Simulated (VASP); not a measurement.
Here is a VASP 6.6.1 calculation.

File INCAR:

```
SYSTEM = Mg5SiN2
  PREC = Accurate
  ENCUT = 600
  EDIFF = 1E-7
  ISMEAR = 0
  SIGMA = 0.15
  LREAL = .False.
  LASPH = .True.
  NELM = 120
  ALGO = Normal
  ISIF = 3
  LWAVE = .False.
  LCHARG = .False.
  GGA = PE
  IBRION = 2
  NSW = 36
  EDIFFG = -0.08
  GGA_COMPAT = .False.
  NELMIN = 4
```

KPOINTS

```
Automatic mesh
0
Gamma
  2 2 3
  0 0 0
```

POSCAR

```
Mg5SiN2
1.0
    5.5495576600      0.0000000000      0.0000000000
    0.0000000000      5.5495576600      0.0000000000
    0.0000000000      0.0000000000      4.2725736200
Mg Si N
5 1 2
Direct
    0.2862705000      0.0000000000      0.0000000000
    0.7137295000      0.0000000000      0.0000000000
    0.0000000000      0.2862705000      0.0000000000
    0.0000000000      0.7137295000      0.0000000000
    0.5000000000      0.5000000000      0.5000000000
    0.5000000000      0.5000000000      0.0000000000
    0.0000000000      0.5000000000      0.5000000000
    0.5000000000      0.0000000000      0.5000000000
```

Potentials or basis: VASP PAW PBE potentials, release 64 (Mg, Si, N).

The run is started by

```console
$ cat potpaw_PBE.64/Mg/POTCAR potpaw_PBE.64/Si/POTCAR potpaw_PBE.64/N/POTCAR > POTCAR
$ mpirun -np 1 vasp_std > vasp.out
```

Estimate the relaxed cell.

a = 6.311 Å, b = 6.311 Å, c = 4.235 Å, α = 90.00°, β = 90.00°, γ = 90.00°.

Predict the space group after relaxing (to 0.1 Å).

P4/mmm (No. 123).

Step by step:
| step | energy change (eV) | largest force (eV/Å) | pressure (GPa) | volume (Å³) |
| --- | --- | --- | --- | --- |
| 1 | 0.0000 | 3.7031 | 11.54 | 131.58 |
| 2 | -1.8790 | 1.8678 | 2.98 | 155.13 |
| 3 | -1.9149 | 1.3379 | 3.58 | 151.87 |
| 4 | -2.3191 | 0.0029 | 0.61 | 164.85 |
| 5 | -2.3268 | 0.1875 | 0.24 | 167.25 |
| 6 | -2.3320 | 0.0664 | 0.03 | 168.69 |

Caveat: the k points lie up to 0.50 Å⁻¹ apart in the final cell, too coarse for converged energies and pressures of a metal; the volume moved by over 15 % at a fixed basis, so the end points are rough; the relaxation stopped at a loose force limit of 0.08 eV/Å, so its end isn't a converged minimum.

Timing: the PBE cell relaxation behind this (8 atoms in its input) took 2.5 min (wall time) on one MPI rank of Intel Xeon (Emerald Rapids). The host was shared with other jobs, which can slow a run.
